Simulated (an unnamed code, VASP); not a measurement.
**Two plane-wave programs on SnBi2O5**

```
CELL_PARAMETERS angstrom
-4.05462 0.00000 0.00000
0.00000 0.00000 -5.69905
0.00000 -10.54471 0.00000
ATOMIC_POSITIONS crystal
Sn 0.50000 0.29545 0.50000
Sn 0.00000 0.70455 0.00000
Bi 0.00000 0.74183 0.32409
Bi 0.00000 0.74183 0.67591
Bi 0.50000 0.25817 0.82409
Bi 0.50000 0.25817 0.17591
O 0.50000 0.53035 0.33576
O 0.50000 0.05043 0.35607
O 0.50000 0.53035 0.66424
O 0.50000 0.05043 0.64393
O 0.00000 0.38658 0.50000
O 0.00000 0.46965 0.83576
O 0.00000 0.94957 0.85607
O 0.00000 0.46965 0.16424
O 0.00000 0.94957 0.14393
O 0.50000 0.61342 0.00000
```

Alike in both runs: task single point; functional PBE; k mesh 4 × 4 × 2; occupations gaussian, width 0.1 eV; no spin polarisation.

```csv
,VASP,unnamed code
version,VASP 6.6.1,unnamed code
potentials or method,"VASP PAW PBE potentials, release 64 (Sn_d, Bi_d, O)","scalar-relativistic, plane waves, PAW"
plane-wave cutoff (eV),520,420
valence electrons in the cell,148,148
```

```tsv
	VASP	unnamed code	unnamed code less VASP
gap on the k mesh at the Fermi level (eV)	2.27	2.28	+0.012
least direct gap on the mesh (eV)	2.35	2.36	+0.014
pressure (GPa)	0.2	0.0	-0.23
traceless stress, the component that is largest in VASP (GPa)	0.09	-0.01	-0.103
rms of the force components (eV/Å)	0.023	0.003	-0.0202
```

Atom by atom the forces differ by 0.024 eV/Å (rms over components). With one functional, cell and mesh, what is left measures potentials, basis and numerics.

Spin-orbit coupling is off throughout.

Run times:

|  | VASP | unnamed code |
| --- | --- | --- |
| wall time | not given | 13 s |
| run on | 1 core | 1 thread |
| processor | virtual AMD Turin | Intel Xeon 6975P-C (Granite Rapids) |
| launch command | `mpirun -np 1 vasp_std > vasp.out` | `dft run input.yaml --threads 1 --pin off --max-ram 2560MiB --backend cpu --events-out ev --progress --plain --runs-dir out` |

Each run was timed once on a shared host, so it is rough. A time includes anything else that the run computed. The unnamed code was a development build. These times show the scale of the cost.
